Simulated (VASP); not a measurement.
# AsRu3: single point with PBE

AsRu3:

```xyz
8
Lattice="4.8787 0.0000 0.0000 0.0000 4.8787 0.0000 0.0000 0.0000 4.8787" Properties=species:S:1:pos:R:3 pbc="T T T"
As    0.0000    0.0000    0.0000
As    2.4393    2.4393    2.4393
Ru    0.0000    2.4393    1.2197
Ru    0.0000    2.4393    3.6590
Ru    1.2197    0.0000    2.4393
Ru    3.6590    0.0000    2.4393
Ru    2.4393    3.6590    0.0000
Ru    2.4393    1.2197    0.0000
```

```
Program             : VASP 6.6.1
Task                : single point
Functional          : PBE
Potentials or basis : VASP PAW PBE potentials, release 64 (As, Ru_pv)
Cutoff              : 500 eV
k mesh              : 4 × 4 × 4
Occupations         : gaussian, width 0.1 eV
Spin                : no spin polarisation
```

| Item | Value |
| --- | --- |
| Pressure | 0.4 GPa |
| Band gap on the k mesh | zero (bands 47 and 48 overlap by 1.06 eV) |

Levels at points of the mesh, in eV from the Fermi level:
```tsv
k point	band 43	band 44	band 45	band 46	band 47	band 48	band 49	band 50	band 51	band 52
(0.00, 0.00, 0.00)	0.18	0.18	0.43	0.43	0.43	0.47	0.47	0.47	0.51	1.48
(0.50, 0.00, 0.00)	-0.40	-0.40	-0.20	-0.20	0.04	0.04	0.62	0.62	0.80	0.80
(0.50, 0.50, 0.00)	-1.83	-1.54	-0.79	-0.72	-0.72	-0.14	0.33	0.39	0.39	0.93
(0.50, 0.50, 0.50)	-0.63	-0.63	-0.63	-0.63	-0.63	-0.63	0.01	0.01	0.16	0.16
```

It took 67 s on 1 thread of Intel Xeon 8481C, on a shared host, peak memory 0.22 GiB.
